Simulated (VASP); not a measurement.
The system is Ti.

```
Ti
1.0
     2.95000    0.00000    0.00000
    -1.47500    2.55477    0.00000
     0.00000    0.00000    4.68000
Ti
2
Direct
  0.33333 0.66667 0.25000
  0.66667 0.33333 0.75000
```

```yaml
Program: VASP 6.6.1
Task: relaxation of cell and atoms
Functional: PBEsol
Potentials_or_basis: VASP PAW PBE potentials, release 64 (Ti_sv)
Cutoff: 600 eV
k_mesh: 18 × 18 × 10
Occupations: fermi-dirac, width 0.08 eV
Spin: no spin polarisation
```

At the start: pressure -5.9 GPa; volume 17.64 Å³/atom.

Question: Where does the relaxation end?

Answer: Over 8 steps the energy falls by 18.1 meV/atom and the volume is 16.69 Å³/atom (-5.3 %); space group P6_3/mmc (No. 194, to 0.1 Å) before and after.

Step by step:
```tsv
step	energy change (eV)	largest force (eV/Å)	pressure (GPa)	volume (Å³)
1	0.0000	0.0000	-5.88	35.27
2	-0.0159	0.0000	5.09	32.07
3	-0.0362	0.0000	-0.02	33.39
4	-0.0362	0.0000	0.10	33.35
5	-0.0362	0.0000	-0.06	33.40
6	-0.0362	0.0000	-0.02	33.39
7	-0.0362	0.0000	-0.01	33.39
8	-0.0362	0.0000	-0.01	33.38
```

Final structure:
```yaml
crystal:
  lattice:
    - [2.89873, 0.00000, 0.00000]
    - [-1.44937, 2.51037, 0.00000]
    - [0.00000, 0.00000, 4.58773]
  atoms:
    - { symbol: Ti, position: [0.33333, 0.66667, 0.25000] }
    - { symbol: Ti, position: [0.66667, 0.33333, 0.75000] }
```

Caveat: the PAW data sets were made with another functional, which shifts forces and pressure a little.

The PBEsol cell relaxation behind this (2 atoms in its input) took 8.8 min of wall time on one MPI rank of Intel Xeon 8481C. Launch command: `mpirun -np 1 vasp_std > vasp.out`. The host was shared with other jobs.
